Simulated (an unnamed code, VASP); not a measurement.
## Ag: VASP beside the unnamed code

File INCAR:

```
ALGO     = Normal         # electronic algorithm
EDIFF    = 1E-6           # SCF threshold, eV
ENCUT    = 520            # plane-wave cutoff, eV
GGA      = CA             # functional
ISIF     = 2              # what is computed and relaxed
ISMEAR   = -1             # smearing method
LASPH    = T              # aspherical terms in the spheres
LCHARG   = F              # write CHGCAR
LREAL    = F              # projectors in reciprocal space
LWAVE    = F              # write WAVECAR
NBANDS   = 12             # bands
NELM     = 100            # most SCF steps
PREC     = Accurate       # precision mode
SIGMA    = 0.1            # smearing width, eV
```

File KPOINTS:

```
k-points
0
Gamma
  4 4 4
```

Contents of POSCAR:

```
Ag
1.0
    0.0000000000      1.9996579419      1.9996579419
    1.9996579419      0.0000000000      1.9996579419
    1.9996579419      1.9996579419      0.0000000000
Ag
1
Direct
    0.0000000000      0.0000000000      0.0000000000
```

Input for the unnamed code:

```yaml
crystal:
  lattice:
    - [0.0, 1.9996579419, 1.9996579419]
    - [1.9996579419, 0.0, 1.9996579419]
    - [1.9996579419, 1.9996579419, 0.0]
  atoms:
    - { symbol: Ag, position: [0.0, 0.0, 0.0] }
hamiltonian:
  xc: lda
  pseudopotentials:
    kind: paw
    paw:
      Ag: "pseudopotentials/Ag.paw"
basis:
  ecutwfc: 420
  fft_grid_basis: typed
kpoints:
  mp_grid: { grid: [4, 4, 4], shift: [0, 0, 0] }
magnetization:
  spin_polarized: false
scf:
  occupations: { method: fermi_dirac, width: 0.1 }
  lower_state_search: "off"
output:
  stress: true
```

Alike in both runs: task single point; functional LDA; k mesh 4 × 4 × 4; occupations fermi-dirac, width 0.1 eV; no spin polarisation.

|  | VASP | unnamed code |
| --- | --- | --- |
| version | VASP 6.6.1 | unnamed code |
| potentials or method | VASP PAW LDA potentials, release 64 (Ag), cutoff 520 eV | plane waves (420 eV) with PAW, scalar-relativistic |
| valence electrons in the cell | 11 | 19 |

```csv
,VASP,unnamed code,unnamed code less VASP
pressure (GPa),1.9,1.8,-0.12
```

LDA's correlation is that of Perdew and Zunger in VASP and of Perdew and Wang (1992) in the unnamed code. VASP's potentials hold 11 valence electrons a cell and the unnamed code's 19, so a difference there can come from the potentials and not from the codes.

The k mesh is coarse, so the values compare programs but aren't converged.

How long it took:

|  | VASP | unnamed code |
| --- | --- | --- |
| wall time | not given | 0.31 s |
| run on | 1 core | 2 threads |
| processor | Intel Xeon Platinum 8488C (Sapphire Rapids) | Intel Xeon 6975P-C (Granite Rapids) |
| launch command | `mpirun -np 1 vasp_std > vasp.out` | `dft run input.yaml --threads 2 --pin off --max-ram 5120MiB --backend cpu --events-out ev --progress --plain --runs-dir out` |

Each time is that of a single run on a host shared with other jobs, which can slow it. A run may also have computed things that aren't shown. The unnamed code was a development build.
